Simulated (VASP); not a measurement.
# Mn3Sn (P6_3/mmc) in VASP: further runs

The runs below take Mn3Sn through single point, with PBE, PBEsol.

Program: VASP 6.6.1. These are calculated values, not measurements. Logs are shortened: lines on timing, memory, paths and dates and some standing lists are left out, and cuts for length are marked.

**1. The cell of the first run**

The structure is hexagonal, space group P6_3/mmc (No. 194). The conventional cell has a = 5.670 Å, b = 5.670 Å, c = 4.530 Å, α = 90.00°, β = 90.00°, γ = 120.00°. Sn (site symmetry -6m2) has 12 Mn at 2.79 to 2.84 Å within 3.7 Å. Within 3.7 Å of Mn (site symmetry mm2) lie 4 Sn at 2.79 to 2.84 Å and 8 Mn at 2.80 to 2.84 Å.

**2. Single point, PBE**

INCAR

```
ALGO = Fast
EDIFF = 1E-6
ENCUT = 520
GGA = PE
ISIF = 2
ISMEAR = -1
LASPH = T
LCHARG = T
LELF = T
LREAL = F
LVHAR = T
LWAVE = F
NBANDS = 63
NELM = 100
PREC = Accurate
SIGMA = 0.05
```

KPOINTS

```
k-points
0
Gamma
  6 6 6
```

POSCAR

```
Mn3Sn
1.0
    5.6700000000      0.0000000000      0.0000000000
   -2.8350000000      4.9103640395      0.0000000000
    0.0000000000      0.0000000000      4.5300000000
Sn Mn
2 6
Direct
    0.6666666667      0.3333333333      0.7500000000
    0.3333333333      0.6666666667      0.2500000000
    0.6659999999      0.8330000000      0.7500000000
    0.8330000000      0.1670000001      0.2500000000
    0.1670000001      0.3340000001      0.7500000000
    0.3340000001      0.1670000001      0.2500000000
    0.1670000001      0.8330000000      0.7500000000
    0.8330000000      0.6659999999      0.2500000000
```

Potentials or basis: VASP PAW PBE potentials, release 64 (Sn_d, Mn_pv).

Run with:

```console
> cat potpaw_PBE.64/Sn_d/POTCAR potpaw_PBE.64/Mn_pv/POTCAR > POTCAR
> mpirun -np 1 vasp_std > vasp.out
```

OUTCAR:

```text
EDIFF = 1E-6
   ENCUT = 520
   GGA = PE
   ISIF = 2
   ISMEAR = -1
   LASPH = T
   LREAL = F
   NELM = 100
   PREC = Accurate

 ion  position               nearest neighbor table
   1  0.667  0.333  0.750-   4 2.79   4 2.79   6 2.79   6 2.79   8 2.79   8 2.79   3 2.84   7 2.84
                             5 2.84   5 2.84   7 2.84   3 2.84
   2  0.333  0.667  0.250-   7 2.79   7 2.79   3 2.79   3 2.79   5 2.79   5 2.79   8 2.84   4 2.84
                             6 2.84   6 2.84   4 2.84   8 2.84
   3  0.666  0.833  0.750-   2 2.79   2 2.79   4 2.80   4 2.80   8 2.80   8 2.80   7 2.83   5 2.83
                             1 2.84   1 2.84   5 2.84   7 2.84
   4  0.833  0.167  0.250-   1 2.79   1 2.79   5 2.80   5 2.80   3 2.80   3 2.80   8 2.83   6 2.83
                             2 2.84   2 2.84   6 2.84   8 2.84
   5  0.167  0.334  0.750-   2 2.79   2 2.79   6 2.80   6 2.80   4 2.80   4 2.80   3 2.83   7 2.83
                             1 2.84   1 2.84   7 2.84   3 2.84
   6  0.334  0.167  0.250-   1 2.79   1 2.79   5 2.80   5 2.80   7 2.80   7 2.80   8 2.83   4 2.83
                             2 2.84   2 2.84   4 2.84   8 2.84
   7  0.167  0.833  0.750-   2 2.79   2 2.79   8 2.80   8 2.80   6 2.80   6 2.80   3 2.83   5 2.83
                             1 2.84   1 2.84   5 2.84   3 2.84
   8  0.833  0.666  0.250-   1 2.79   1 2.79   7 2.80   7 2.80   3 2.80   3 2.80   4 2.83   6 2.83
                             2 2.84   2 2.84   6 2.84   4 2.84

  LATTYP: Found a hexagonal cell.
 ALAT       =     5.6700000000
 C/A-ratio  =     0.7989417989

  Lattice vectors:

 A1 = (   5.6700000000,   0.0000000000,   0.0000000000)
 A2 = (  -2.8350000000,   4.9103640395,   0.0000000000)
 A3 = (   0.0000000000,   0.0000000000,   4.5300000000)

Analysis of symmetry for initial positions (statically):
=====================================================================
 Subroutine PRICEL returns:
 Original cell was already a primitive cell.

 Routine SETGRP: Setting up the symmetry group for a
 hexagonal supercell.

 Subroutine GETGRP returns: Found 24 space group operations
 (whereof 12 operations were pure point group operations)
 out of a pool of 24 trial point group operations.

The static configuration has the point symmetry D_3d.
 The point group associated with its full space group is D_6h.

Analysis of symmetry for dynamics (positions and initial velocities):
=====================================================================
 Subroutine PRICEL returns:
 Original cell was already a primitive cell.

 Routine SETGRP: Setting up the symmetry group for a
 hexagonal supercell.

 Subroutine GETGRP returns: Found 24 space group operations
 (whereof 12 operations were pure point group operations)
 out of a pool of 24 trial point group operations.

The dynamic configuration has the point symmetry D_3d.
 The point group associated with its full space group is D_6h.

 Subroutine INISYM returns: Found 24 space group operations
 (whereof 12 operations are pure point group operations),
 and found     1 'primitive' translations

----------------------------------------------------------------------------------------

                                     Primitive cell

  volume of cell :     126.1232

  direct lattice vectors                    reciprocal lattice vectors
     5.670000000  0.000000000  0.000000000     0.176366843  0.101825444  0.000000000
    -2.835000000  4.910364040  0.000000000     0.000000000  0.203650889  0.000000000
     0.000000000  0.000000000  4.530000000     0.000000000  0.000000000  0.220750552

  length of vectors
     5.670000000  5.670000000  4.530000000     0.203650889  0.203650889  0.220750552

  position of ions in fractional coordinates (direct lattice)
     0.666666667  0.333333333  0.750000000
     0.333333333  0.666666667  0.250000000
     0.666000000  0.833000000  0.750000000
     0.833000000  0.167000000  0.250000000
     0.167000000  0.334000000  0.750000000
     0.334000000  0.167000000  0.250000000
     0.167000000  0.833000000  0.750000000
     0.833000000  0.666000000  0.250000000

  ion indices of the primitive-cell ions
   primitive index   ion index
                 1           1
                 2           2
                 3           3
                 4           4
                 5           5
                 6           6
                 7           7
                 8           8

----------------------------------------------------------------------------------------

 KPOINTS: k-points

Automatic generation of k-mesh.
 Grid dimensions read from file:
 generate k-points for:    6    6    6

 Generating k-lattice:

  Cartesian coordinates                     Fractional coordinates (reciprocal lattice)
     0.029394474  0.016970907  0.000000000     0.166666667  0.000000000  0.000000000
     0.000000000  0.033941815  0.000000000     0.000000000  0.166666667  0.000000000
     0.000000000  0.000000000  0.036791759     0.000000000  0.000000000  0.166666667

  Length of vectors
     0.033941815  0.033941815  0.036791759

  Shift w.r.t. Gamma in fractional coordinates (k-lattice)
     0.000000000  0.000000000  0.000000000

 Subroutine IBZKPT returns following result:
 ===========================================

 Found     28 irreducible k-points:

 Following reciprocal coordinates:
            Coordinates               Weight
  0.000000  0.000000  0.000000      1.000000
  0.166667  0.000000  0.000000      6.000000
  0.333333  0.000000  0.000000      6.000000
  0.500000  0.000000  0.000000      3.000000
  0.166667  0.166667  0.000000      6.000000
  0.333333  0.166667  0.000000     12.000000
[... 16 lines left out ...]
  0.166667  0.000000  0.500000      6.000000
  0.333333  0.000000  0.500000      6.000000
 [... further k-points ...]
   k-points           NKPTS =     28   k-points in BZ     NKDIM =     28   number of bands    NBANDS=     63
   number of dos      NEDOS =    301   number of ions     NIONS =      8
   total plane-waves  NPLWV =  63504
   dimension x,y,z NGX =    42 NGY =   42 NGZ =   36
   dimension x,y,z NGXF=    84 NGYF=   84 NGZF=   72
   ions per type =               2   6
   NGX,Y,Z   is equivalent  to a cutoff of  12.31, 12.31, 13.21 a.u.
   NGXF,Y,Z  is equivalent  to a cutoff of  24.63, 24.63, 26.42 a.u.
 SYSTEM =  unknown system
   PREC   = accura    normal or accurate (medium, high low for compatibility)
   ISTART =      0    job   : 0-new  1-cont  2-samecut
   ICHARG =      2    charge: 1-file 2-atom 10-const
   ISPIN  =      1    spin polarized calculation?
   LNONCOLLINEAR =      F non collinear calculations
   LSORBIT =      F    spin-orbit coupling
   LASPH  =      T    aspherical Exc in radial PAW
   ENCUT  =  520.0 eV  38.22 Ry    6.18 a.u.  10.54 10.54  8.42*2*pi/ulx,y,z
   NELM   =    100;   NELMIN=  2; NELMDL= -5     # of ELM steps
   EDIFF  = 0.1E-05   stopping-criterion for ELM
   LREAL  =      F    real-space projection
   EDIFFG = 0.1E-04   stopping-criterion for IOM
   NSW    =      0    number of steps for IOM
   IBRION =     -1    ionic relax: 0-MD 1-quasi-New 2-CG
   NFREE  =      0    steps in history (QN), initial steepest desc. (CG)
   ISIF   =      2    stress and relaxation
   ISYM   =      2    0-nonsym 1-usesym 2-fastsym
   POTIM  = 0.5000    time-step for ionic-motion
   TEBEG  =    0.0;   TEEND  =   0.0 temperature during run
   PSTRESS=    0.0 pullay stress
   NELECT =     106.0000    total number of electrons
   NUPDOWN=      -1.0000    fix difference up-down
   EMIN   =  10.00;   EMAX   =-10.00  energy-range for DOS
   EFERMI =   0.00;   METHOD = LEGACY
   ISMEAR =    -1;   SIGMA  =   0.05  broadening in eV -4-tet -1-fermi 0-gaus
   EFERMI_NEDOS =   21; number of points for ismear=-14 and -15
   IALGO  =     68    algorithm
   IMIX   =      4    mixing-type and parameters
     AMIX     =   0.40;   BMIX     =  1.00
     AMIX_MAG =   1.60;   BMIX_MAG =  1.00
  volume/ion in A,a.u.               =      15.77       106.39
  Fermi-wavevector in a.u.,A,eV,Ry     =   1.544941  2.919515 32.474952  2.386842
  Thomas-Fermi vector in A             =   2.650390
   LORBIT       =      0    0 simple, 1 ext, 2 COOP (PROOUT), +10 PAW based schemes
   GGA     = PE    functional components
   LHFCALC =     F    Hartree Fock is set to
   AEXX    =    0.0000 exact exchange contribution
   IVDW    =     0    specifies the selected vdW correction
   LEPSILON=     F    determine dielectric tensor
   LRPA    =     F    only Hartree local field effects (RPA)
 non-spin polarized calculation
 RMM-DIIS sequential band-by-band and
  energy-cutoff  :      520.00
  volume of cell :      126.12
 maximum number of plane-waves:      3425
   NGX = 21   NGY = 21   NGZ = 17

 number of electron     106.0000137 magnetization

 Free energy of the ion-electron system (eV)
  ---------------------------------------------------
  ext. energy  EPLUGINS =         0.00000000
  ---------------------------------------------------
  free energy    TOTEN  =       -56.59994257 eV

  energy without entropy =      -56.41037139  energy(sigma->0) =      -56.50515698

 E-fermi :   8.5836     XC(G=0): -12.1906

 val. band max:        8.5821750666   @ k =   0.1667   0.0000   0.0000
 cond. band min:       8.5849594280   @ k =   0.3333   0.1667   0.1667
 fundamental gap:      0.0027843613
 Fermi energy:         8.5836097281

 k-point     1 :       0.0000    0.0000    0.0000
  band No.  band energies     occupation
      1     -39.3449      2.00000
      2     -39.3268      2.00000
      3     -39.2934      2.00000
      4     -39.2928      2.00000
      5     -39.2928      2.00000
      6     -39.2733      2.00000
[... 55 lines left out ...]
     62       9.6026      0.00000
     63       9.9735      0.00000

 k-point     2 :       0.1667    0.0000    0.0000
  band No.  band energies     occupation
      1     -39.3433      2.00000
      2     -39.3195      2.00000
      3     -39.2945      2.00000
      4     -39.2929      2.00000
      5     -39.2875      2.00000
      6     -39.2733      2.00000
[... 1507 lines left out ...]
     62       9.3697      0.00000
     63       9.6429      0.00000

 [... further k-points ...]

------------------------ aborting loop because EDIFF is reached ----------------------------------------

  FORCE on cell =-STRESS in cart. coord.  units (eV):
  Direction    XX          YY          ZZ          XY          YZ          ZX
  --------------------------------------------------------------------------------------
  -------------------------------------------------------------------------------------
  Total      -19.4221923    -19.4221923    -17.7974761      0.0000000      0.0000000      0.0000000
  in kB     -246.7254105   -246.7254105   -226.0861976      0.0000000      0.0000000      0.0000000
  external PRESSURE =    -239.8456729 kB  Pullay stress =       0.0000000 kB

 VOLUME and BASIS-vectors are now :
 -----------------------------------------------------------------------------
  energy-cutoff  :      520.00
  volume of cell :      126.12
      direct lattice vectors                 reciprocal lattice vectors
     5.670000000  0.000000000  0.000000000     0.176366843  0.101825444  0.000000000
    -2.835000000  4.910364040  0.000000000     0.000000000  0.203650889  0.000000000
     0.000000000  0.000000000  4.530000000     0.000000000  0.000000000  0.220750552

 POSITION                                       TOTAL-FORCE (eV/Angst)
 -----------------------------------------------------------------------------------
      2.83500      1.63679      3.39750         0.000000     -0.000000      0.000000
     -0.00000      3.27358      1.13250         0.000000      0.000000      0.000000
      1.41466      4.09033      3.39750         0.486027      0.280608      0.000000
      4.24966      0.82003      1.13250         0.486027     -0.280608      0.000000
      0.00000      1.64006      3.39750         0.000000     -0.561216      0.000000
      1.42034      0.82003      1.13250        -0.486027     -0.280608      0.000000
     -1.41466      4.09033      3.39750        -0.486027      0.280608      0.000000
      2.83500      3.27030      1.13250         0.000000      0.561216     -0.000000
 -----------------------------------------------------------------------------------
    total drift:                               -0.000001     -0.000000      0.000000

  FREE ENERGIE OF THE ION-ELECTRON SYSTEM (eV)
  ---------------------------------------------------
  free  energy   TOTEN  =       -56.5999425673 eV

  energy  without entropy=      -56.4103713877  energy(sigma->0) =      -56.50515698
```

Run time: 5.6 min. Hardware: 1 thread of Intel Xeon Platinum 8375C at 2.90GHz (Ice Lake), shared host; peak memory 0.34 GiB.

Results:

```
Free energy            : -56.5999 eV
Pressure               : -24.0 GPa
Largest force          : 0.561 eV/Å
Band gap on the k mesh : zero (bands 53 and 54 overlap by 0.26 eV)
```

Forces in eV/Å, atoms in the order of the input:
```
Sn   0.000  0.000  0.000
Sn   0.000  0.000  0.000
Mn   0.486  0.281  0.000
Mn   0.486 -0.281  0.000
Mn   0.000 -0.561  0.000
Mn  -0.486 -0.281  0.000
Mn  -0.486  0.281  0.000
Mn   0.000  0.561  0.000
```

Caveat: the cell stands under tension; spin-orbit coupling is left out, which moves the levels of the heavy elements; the run has no spin polarisation. Spin polarisation is off, so any magnetic state and its effect on volume and gap are missing.

(Part 1 of 2 ends here.)
